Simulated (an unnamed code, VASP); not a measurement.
# Two plane-wave programs on TiAl

```
CELL_PARAMETERS angstrom
2.76766 0.00000 0.00000
0.00000 2.76766 0.00000
0.00000 0.00000 3.99331
ATOMIC_POSITIONS crystal
Ti 0.50000 0.50000 0.50000
Al 0.00000 0.00000 0.00000
```

Alike in both runs: task relaxation of cell and atoms; functional LDA; k mesh 12 × 12 × 10; occupations fermi-dirac, width 0.15 eV; no spin polarisation.

|  | VASP | unnamed code |
| --- | --- | --- |
| version | VASP 6.6.1 | unnamed code |
| potentials or method | VASP PAW LDA potentials, release 64 (Ti_sv, Al) | scalar-relativistic, plane waves, PAW |
| plane-wave cutoff (eV) | 600 | 420 |
| valence electrons in the cell | 15 | 15 |

VASP gave:

```
gap on the k mesh at the Fermi level, each at its own relaxed structure (eV)  : none
relaxed volume (Å³/atom)                                                      : 15.34
relaxed length of the cell vector where the two differ most in proportion (Å) : 4.001
```

**Question.** Estimate the unnamed code's values.

**Answer.** gap on the k mesh at the Fermi level, each at its own relaxed structure (eV): none; relaxed volume (Å³/atom): 15.33; relaxed length of the cell vector where the two differ most in proportion (Å): 3.998.

The unnamed code warns that its potentials were made for another functional, while VASP's fit it. LDA's correlation is that of Perdew and Zunger in VASP and of Perdew and Wang (1992) in the unnamed code. A gap of «none» marks a metal or a gap that the smearing closes.

Cost of the runs:

- unnamed code: 2.6 s of wall time on 4 threads of an Intel Xeon 6975P-C (Granite Rapids), started by `dft run input.yaml --threads 4 --pin off --max-ram 10240MiB --backend cpu --events-out ev --progress --plain --runs-dir out`.

Each run was timed once on a shared host, so it is rough. The unnamed code's time covers its whole relaxation, of 4 steps. The unnamed code was a development build. These times show the scale of the cost.
